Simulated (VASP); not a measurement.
# DyMgF (P-6m2) in VASP: further runs

Runs on DyMgF. Level: PBE. Tasks: single point, relaxation of cell and atoms.

Everything below comes from runs of VASP 6.6.1. Logs are shortened: lines on timing, memory, paths and dates and some standing lists are left out, and cuts for length are marked.

## Step 1: The cell of the first run

It takes space group P-6m2 (No. 187, hexagonal). The conventional cell has a = 3.841 Å, b = 3.841 Å, c = 5.705 Å, α = 90.00°, β = 90.00°, γ = 120.00°. Dy (site symmetry -6m2) has 3 F at 2.22 Å within 2.9 Å. Mg (site symmetry -6m2) has 6 Dy at 3.61 Å and 6 F at 3.61 Å and 6 Mg at 3.84 Å within 4.7 Å. Within 2.9 Å of F (site symmetry -6m2) lie 3 Dy at 2.22 Å.

The cell was generated, and may not be a known phase.

## Step 2: Single point, PBE

File INCAR:

```
ALGO = Normal ; EDIFF = 1E-6
ENCUT = 600 ; GGA = PE
GGA_COMPAT = F ; ISIF = 2
ISMEAR = 0 ; LASPH = T
LCHARG = F ; LMAXMIX = 6
LREAL = F ; LWAVE = F
NBANDS = 16 ; NELM = 200
PREC = Accurate ; SIGMA = 0.1
```

File KPOINTS:

```
k-points
0
Gamma
  12 12 6
```

File POSCAR:

```
DyMgF
1.0
    3.8414058774      0.0000000000      0.0000000000
   -1.9207029387      3.3267550760      0.0000000000
    0.0000000000      0.0000000000      5.7054797335
Dy Mg F
1 1 1
Direct
    0.6666666667      0.3333333333      0.5000000000
    0.0000000000      0.0000000000      0.0000000000
    0.3333333333      0.6666666667      0.5000000000
```

Potentials or basis: VASP PAW PBE potentials, release 64 (Dy_3, Mg, F), 4f in core.

Command:

```console
cat potpaw_PBE.64/Dy_3/POTCAR potpaw_PBE.64/Mg/POTCAR potpaw_PBE.64/F/POTCAR > POTCAR
mpirun -np 1 vasp_std > vasp.out
```

OUTCAR:

```text
EDIFF = 1E-6
   ENCUT = 600
   GGA = PE
   ISIF = 2
   ISMEAR = 0
   LASPH = T
   LREAL = F
   NELM = 200
   PREC = Accurate

 ion  position               nearest neighbor table
   1  0.667  0.333  0.500-   3 2.22   3 2.22   3 2.22   2 3.61   2 3.61   2 3.61   2 3.61   2 3.61
                             2 3.61
   2  0.000  0.000  0.000-   1 3.61   1 3.61   1 3.61   1 3.61   1 3.61   1 3.61
   3  0.333  0.667  0.500-   1 2.22   1 2.22   1 2.22

  LATTYP: Found a hexagonal cell.
 ALAT       =     3.8414058774
 C/A-ratio  =     1.4852582402

  Lattice vectors:

 A1 = (   3.8414058774,   0.0000000000,   0.0000000000)
 A2 = (  -1.9207029387,   3.3267550760,   0.0000000000)
 A3 = (   0.0000000000,   0.0000000000,   5.7054797335)

Analysis of symmetry for initial positions (statically):
=====================================================================
 Subroutine PRICEL returns:
 Original cell was already a primitive cell.

 Routine SETGRP: Setting up the symmetry group for a
 hexagonal supercell.

 Subroutine GETGRP returns: Found 12 space group operations
 (whereof 12 operations were pure point group operations)
 out of a pool of 24 trial point group operations.

The static configuration has the point symmetry D_3h.

Analysis of symmetry for dynamics (positions and initial velocities):
=====================================================================
 Subroutine PRICEL returns:
 Original cell was already a primitive cell.

 Routine SETGRP: Setting up the symmetry group for a
 hexagonal supercell.

 Subroutine GETGRP returns: Found 12 space group operations
 (whereof 12 operations were pure point group operations)
 out of a pool of 24 trial point group operations.

The dynamic configuration has the point symmetry D_3h.

 Subroutine INISYM returns: Found 12 space group operations
 (whereof 12 operations are pure point group operations),
 and found     1 'primitive' translations

----------------------------------------------------------------------------------------

                                     Primitive cell

  volume of cell :      72.9127

  direct lattice vectors                    reciprocal lattice vectors
     3.841405877  0.000000000  0.000000000     0.260321359  0.150296607  0.000000000
    -1.920702939  3.326755076  0.000000000     0.000000000  0.300593214  0.000000000
     0.000000000  0.000000000  5.705479733     0.000000000  0.000000000  0.175270099

  length of vectors
     3.841405877  3.841405877  5.705479733     0.300593214  0.300593214  0.175270099

  position of ions in fractional coordinates (direct lattice)
     0.666666667  0.333333333  0.500000000
     0.000000000  0.000000000  0.000000000
     0.333333333  0.666666667  0.500000000

  ion indices of the primitive-cell ions
   primitive index   ion index
                 1           1
                 2           2
                 3           3

----------------------------------------------------------------------------------------

 KPOINTS: k-points

Automatic generation of k-mesh.
 Grid dimensions read from file:
 generate k-points for:   12   12    6

 Generating k-lattice:

  Cartesian coordinates                     Fractional coordinates (reciprocal lattice)
     0.021693447  0.012524717  0.000000000     0.083333333  0.000000000  0.000000000
     0.000000000  0.025049434  0.000000000     0.000000000  0.083333333  0.000000000
     0.000000000  0.000000000  0.029211683     0.000000000  0.000000000  0.166666667

  Length of vectors
     0.025049434  0.025049434  0.029211683

  Shift w.r.t. Gamma in fractional coordinates (k-lattice)
     0.000000000  0.000000000  0.000000000

 Subroutine IBZKPT returns following result:
 ===========================================

 Found     76 irreducible k-points:

 Following reciprocal coordinates:
            Coordinates               Weight
  0.000000  0.000000  0.000000      1.000000
  0.083333  0.000000  0.000000      6.000000
  0.166667  0.000000  0.000000      6.000000
  0.250000  0.000000  0.000000      6.000000
  0.333333  0.000000  0.000000      6.000000
  0.416667  0.000000  0.000000      6.000000
[... 16 lines left out ...]
  0.250000  0.000000  0.166667     12.000000
  0.333333  0.000000  0.166667     12.000000
 [... further k-points ...]
   k-points           NKPTS =     76   k-points in BZ     NKDIM =     76   number of bands    NBANDS=     16
   number of dos      NEDOS =    301   number of ions     NIONS =      3
   total plane-waves  NPLWV =  49152
   dimension x,y,z NGX =    32 NGY =   32 NGZ =   48
   dimension x,y,z NGXF=    64 NGYF=   64 NGZF=   96
   ions per type =               1   1   1
   NGX,Y,Z   is equivalent  to a cutoff of  13.85, 13.85, 13.99 a.u.
   NGXF,Y,Z  is equivalent  to a cutoff of  27.70, 27.70, 27.97 a.u.
 SYSTEM =  unknown system
   PREC   = accura    normal or accurate (medium, high low for compatibility)
   ISTART =      0    job   : 0-new  1-cont  2-samecut
   ICHARG =      2    charge: 1-file 2-atom 10-const
   ISPIN  =      1    spin polarized calculation?
   LNONCOLLINEAR =      F non collinear calculations
   LSORBIT =      F    spin-orbit coupling
   LASPH  =      T    aspherical Exc in radial PAW
   ENCUT  =  600.0 eV  44.10 Ry    6.64 a.u.   7.67  7.67 11.40*2*pi/ulx,y,z
   NELM   =    200;   NELMIN=  2; NELMDL= -5     # of ELM steps
   EDIFF  = 0.1E-05   stopping-criterion for ELM
   LREAL  =      F    real-space projection
[... 7 lines left out ...]
   TEBEG  =    0.0;   TEEND  =   0.0 temperature during run
   PSTRESS=    0.0 pullay stress
   NELECT =      18.0000    total number of electrons
   NUPDOWN=      -1.0000    fix difference up-down
   EMIN   =  10.00;   EMAX   =-10.00  energy-range for DOS
   EFERMI =   0.00;   METHOD = LEGACY
   ISMEAR =     0;   SIGMA  =   0.10  broadening in eV -4-tet -1-fermi 0-gaus
   EFERMI_NEDOS =   21; number of points for ismear=-14 and -15
   IALGO  =     38    algorithm
   IMIX   =      4    mixing-type and parameters
     AMIX     =   0.40;   BMIX     =  1.00
     AMIX_MAG =   1.60;   BMIX_MAG =  1.00
  volume/ion in A,a.u.               =      24.30       164.01
  Fermi-wavevector in a.u.,A,eV,Ry     =   1.026986  1.940722 14.350073  1.054701
  Thomas-Fermi vector in A             =   2.160908
   LORBIT       =      0    0 simple, 1 ext, 2 COOP (PROOUT), +10 PAW based schemes
   GGA     = PE    functional components
   LHFCALC =     F    Hartree Fock is set to
   AEXX    =    0.0000 exact exchange contribution
   IVDW    =     0    specifies the selected vdW correction
   LEPSILON=     F    determine dielectric tensor
   LRPA    =     F    only Hartree local field effects (RPA)
 non-spin polarized calculation
 Gauss-broadening in eV      SIGMA  =   0.10
  energy-cutoff  :      600.00
  volume of cell :       72.91
 maximum number of plane-waves:      2471
 NGX is ok and might be reduce to    32
   NGX = 15   NGY = 15   NGZ = 23

 number of electron      18.0000003 magnetization

 Free energy of the ion-electron system (eV)
  ---------------------------------------------------
  ext. energy  EPLUGINS =         0.00000000
  ---------------------------------------------------
  free energy    TOTEN  =       -12.32753512 eV

  energy without entropy =      -12.31113891  energy(sigma->0) =      -12.31933701

 E-fermi :   2.5836     XC(G=0):  -8.7798

 val. band max:        2.5709893405   @ k =   0.3333   0.1667   0.1667
 cond. band min:       2.5883108928   @ k =   0.1667   0.0833   0.1667
 fundamental gap:      0.0173215524
 Fermi energy:         2.5835637908

 k-point     1 :       0.0000    0.0000    0.0000
  band No.  band energies     occupation
      1     -23.9446      2.00000
      2     -21.7631      2.00000
      3     -21.7491      2.00000
      4     -21.7491      2.00000
      5      -6.0518      2.00000
      6      -6.0518      2.00000
[... 8 lines left out ...]
     15       7.0657      0.00000
     16      10.7991      0.00000

 k-point     2 :       0.0833    0.0000    0.0000
  band No.  band energies     occupation
      1     -24.0319      2.00000
      2     -21.7603      2.00000
      3     -21.7559      2.00000
      4     -21.6537      2.00000
      5      -6.0658      2.00000
      6      -6.0037      2.00000
[... 8 lines left out ...]
     15       7.0491      0.00000
     16       9.8238      0.00000

 k-point     3 :       0.1667    0.0000    0.0000
  band No.  band energies     occupation
      1     -24.2404      2.00000
      2     -21.7743      2.00000
      3     -21.7527      2.00000
      4     -21.4241      2.00000
      5      -6.0886      2.00000
      6      -5.8703      2.00000
[... 8 lines left out ...]
     15       7.0026      0.00000
     16       8.6105      0.00000

 k-point     4 :       0.2500    0.0000    0.0000
  band No.  band energies     occupation
      1     -24.4784      2.00000
      2     -21.7994      2.00000
      3     -21.7422      2.00000
      4     -21.1585      2.00000
      5      -6.0854      2.00000
      6      -5.6830      2.00000
[... 8 lines left out ...]
     15       6.9371      0.00000
     16       7.9109      0.00000

 k-point     5 :       0.3333    0.0000    0.0000
  band No.  band energies     occupation
      1     -24.6823      2.00000
      2     -21.8242      2.00000
      3     -21.7317      2.00000
      4     -20.9287      2.00000
      5      -6.0441      2.00000
      6      -5.4896      2.00000
[... 8 lines left out ...]
     15       7.1016      0.00000
     16       7.7638      0.00000

 k-point     6 :       0.4167    0.0000    0.0000
  band No.  band energies     occupation
      1     -24.8164      2.00000
      2     -21.8423      2.00000
      3     -21.7240      2.00000
      4     -20.7768      2.00000
      5      -5.9889      2.00000
      6      -5.3436      2.00000
[... 8 lines left out ...]
     15       7.3724      0.00000
     16       8.2018      0.00000

 k-point     7 :       0.5000    0.0000    0.0000
  band No.  band energies     occupation
      1     -24.8630      2.00000
      2     -21.8489      2.00000
      3     -21.7211      2.00000
      4     -20.7240      2.00000
      5      -5.9634      2.00000
      6      -5.2892      2.00000
[... 8 lines left out ...]
     15       7.3756      0.00000
     16       8.1048      0.00000

 k-point     8 :       0.0833    0.0833    0.0000
  band No.  band energies     occupation
      1     -24.1781      2.00000
      2     -21.7705      2.00000
      3     -21.7551      2.00000
      4     -21.4910      2.00000
      5      -6.0857      2.00000
      6      -5.9108      2.00000
[... 8 lines left out ...]
     15       7.0717      0.00000
     16       9.1706      0.00000

 k-point     9 :       0.1667    0.0833    0.0000
  band No.  band energies     occupation
      1     -24.3954      2.00000
      2     -21.7972      2.00000
      3     -21.7460      2.00000
      4     -21.2442      2.00000
      5      -6.0978      2.00000
      6      -5.7451      2.00000
[... 8 lines left out ...]
     15       7.1078      0.00000
     16       8.1089      0.00000
[... 172 lines left out ...]
 k-point    19 :       0.3333    0.3333    0.0000
  band No.  band energies     occupation
      1     -24.9266      2.00000
      2     -21.9794      2.00000
      3     -21.7159      2.00000
      4     -20.5192      2.00000
      5      -6.0075      2.00000
      6      -5.2087      2.00000
[... 8 lines left out ...]
     15       7.5497      0.00000
     16       8.3072      0.00000

 k-point    20 :       0.0000    0.0000    0.1667
  band No.  band energies     occupation
      1     -23.9446      2.00000
      2     -21.7636      2.00000
      3     -21.7491      2.00000
      4     -21.7491      2.00000
      5      -6.0518      2.00000
      6      -6.0518      2.00000
[... 8 lines left out ...]
     15       7.3056      0.00000
     16      10.8828      0.00000

 k-point    21 :       0.0833    0.0000    0.1667
  band No.  band energies     occupation
      1     -24.0319      2.00000
      2     -21.7608      2.00000
      3     -21.7558      2.00000
      4     -21.6537      2.00000
      5      -6.0653      2.00000
      6      -6.0036      2.00000
[... 8 lines left out ...]
     15       7.3278      0.00000
     16       9.8928      0.00000

 k-point    22 :       0.1667    0.0000    0.1667
  band No.  band energies     occupation
      1     -24.2403      2.00000
      2     -21.7743      2.00000
      3     -21.7531      2.00000
      4     -21.4241      2.00000
      5      -6.0874      2.00000
      6      -5.8701      2.00000
[... 8 lines left out ...]
     15       7.2283      0.00000
     16       8.8048      0.00000

 k-point    23 :       0.2500    0.0000    0.1667
  band No.  band energies     occupation
      1     -24.4784      2.00000
      2     -21.7994      2.00000
      3     -21.7426      2.00000
      4     -21.1585      2.00000
      5      -6.0838      2.00000
      6      -5.6828      2.00000
[... 8 lines left out ...]
     15       6.9857      0.00000
     16       8.4645      0.00000

 k-point    24 :       0.3333    0.0000    0.1667
  band No.  band energies     occupation
      1     -24.6823      2.00000
      2     -21.8242      2.00000
      3     -21.7320      2.00000
      4     -20.9287      2.00000
      5      -6.0423      2.00000
      6      -5.4894      2.00000
[... 8 lines left out ...]
     15       7.1435      0.00000
     16       8.6359      0.00000

 [... further k-points ...]

------------------------ aborting loop because EDIFF is reached ----------------------------------------

  FORCE on cell =-STRESS in cart. coord.  units (eV):
  Direction    XX          YY          ZZ          XY          YZ          ZX
  --------------------------------------------------------------------------------------
  -------------------------------------------------------------------------------------
  Total        0.3537995      0.3537995     -0.0492347      0.0000000      0.0000000      0.0000000
  in kB        7.7743591      7.7743591     -1.0818789      0.0000000      0.0000000      0.0000000
  external PRESSURE =       4.8222797 kB  Pullay stress =       0.0000000 kB

 VOLUME and BASIS-vectors are now :
 -----------------------------------------------------------------------------
  energy-cutoff  :      600.00
  volume of cell :       72.91
      direct lattice vectors                 reciprocal lattice vectors
     3.841405877  0.000000000  0.000000000     0.260321359  0.150296607  0.000000000
    -1.920702939  3.326755076  0.000000000     0.000000000  0.300593214  0.000000000
     0.000000000  0.000000000  5.705479733     0.000000000  0.000000000  0.175270099

 POSITION                                       TOTAL-FORCE (eV/Angst)
 -----------------------------------------------------------------------------------
      1.92070      1.10892      2.85274         0.000000     -0.000000      0.000000
      0.00000      0.00000      0.00000         0.000000     -0.000000      0.000000
     -0.00000      2.21784      2.85274        -0.000000      0.000000      0.000000
 -----------------------------------------------------------------------------------
    total drift:                                0.000001     -0.000000     -0.000000

  FREE ENERGIE OF THE ION-ELECTRON SYSTEM (eV)
  ---------------------------------------------------
  free  energy   TOTEN  =       -12.3275351171 eV

  energy  without entropy=      -12.3111389099  energy(sigma->0) =      -12.31933701
```

Wall time 72 s (1 thread of Intel Xeon Platinum 8488C (Sapphire Rapids), shared host); peak memory 0.3 GiB.

Results:

```
Free energy            : -12.3275 eV
Pressure               : 0.5 GPa
Band gap on the k mesh : zero (bands 9 and 10 overlap by 0.94 eV)
```

Caveat: spin-orbit coupling is left out, which moves the levels of the heavy elements; the 4f electrons are frozen in the core, so they carry no moment and show no levels; the run has no spin polarisation.

## Step 3: Relaxation of cell and atoms, PBE

This run uses another cell than the first one, of 24.37 Å³/atom.

File INCAR:

```
  PREC = Accurate
  ENCUT = 600
  EDIFF = 1E-7
  ISMEAR = 0
  SIGMA = 0.1
  LREAL = F
  LASPH = T
  NELM = 200
  ALGO = Normal
  ISIF = 3
  LWAVE = F
  LCHARG = F
  GGA = PE
  IBRION = 2
  NSW = 100
  EDIFFG = -0.01
  GGA_COMPAT = F
  NELMIN = 4
  LMAXMIX = 6
```

File KPOINTS:

```
Automatic mesh
0
Gamma
  12 12 6
```

File POSCAR:

```
DyMgF
1.0
    3.8409986759      0.0000000000      0.0000000000
   -1.9204993380      3.3264024293      0.0000000000
    0.0000000000      0.0000000000      5.7222034840
Dy Mg F
1 1 1
Direct
    0.6666666667      0.3333333333      0.5000000000
    0.0000000000      0.0000000000      0.0000000000
    0.3333333333      0.6666666667      0.5000000000
```

Potentials or basis: VASP PAW PBE potentials, release 64 (Dy_3, Mg, F), 4f in core.

Command:

```console
cat potpaw_PBE.64/Dy_3/POTCAR potpaw_PBE.64/Mg/POTCAR potpaw_PBE.64/F/POTCAR > POTCAR
mpirun -np 1 vasp_std > vasp.out
```

It took 4.4 min on 1 thread of Intel Xeon 6975P-C (Granite Rapids), shared host; peak memory 0.3 GiB.

The run converged. Its results:

```yaml
Free_energy: -12.3297 eV
Relaxed_volume: 24.40 Å³/atom
Relaxed_cell: a = 3.862 Å, b = 3.862 Å, c = 5.668 Å, α = 90.00°, β = 90.00°, γ = 120.00°
Space_group_after_relaxing_to_0.1_Å: P-6m2 (No. 187)
Energy_gained_by_relaxing: 0.8 meV/atom
Ionic_steps: 5
Pressure_after_relaxing: 0.0 GPa
Band_gap_on_the_k_mesh: zero (bands 9 and 10 overlap by 0.98 eV)
```

The path:
| step | energy change (eV) | largest force (eV/Å) | pressure (GPa) | volume (Å³) |
| --- | --- | --- | --- | --- |
| 1 | 0.0000 | 0.0000 | 0.43 | 73.11 |
| 2 | -0.0017 | 0.0000 | -0.22 | 73.80 |
| 3 | -0.0017 | 0.0000 | -0.15 | 73.72 |
| 4 | -0.0021 | 0.0000 | -0.11 | 73.55 |
| 5 | -0.0024 | 0.0000 | 0.01 | 73.21 |

Final structure:
```
CELL_PARAMETERS angstrom
3.86216 0.00000 0.00000
-1.93108 3.34473 0.00000
0.00000 0.00000 5.66767
ATOMIC_POSITIONS crystal
Dy 0.66667 0.33333 0.50000
Mg 0.00000 0.00000 0.00000
F 0.33333 0.66667 0.50000
```

Levels at points of the mesh, in eV from the Fermi level:
| k point | band 7 | band 8 | band 9 | band 10 | band 11 | band 12 |
| --- | --- | --- | --- | --- | --- | --- |
| (0.00, 0.00, 0.00) | -7.50 | -4.68 | 0.49 | 0.80 | 2.79 | 2.79 |
| (0.50, 0.00, 0.00) | -7.70 | -1.87 | -0.99 | 0.25 | 1.38 | 2.04 |
| (0.00, 0.00, 0.50) | -7.58 | -3.44 | -2.28 | 1.48 | 2.61 | 2.61 |
| (0.50, 0.00, 0.50) | -7.73 | -1.52 | -0.33 | -0.23 | 1.24 | 1.67 |

Caveat: spin-orbit coupling is left out, which moves the levels of the heavy elements; the 4f electrons are frozen in the core, so they carry no moment and show no levels; the run has no spin polarisation. With open d or f shells a metallic result of PBE can be an artefact of self-interaction; +U or a hybrid may open a gap.

The gap in the log of VASP goes by the Fermi energy; the results here count the filled bands.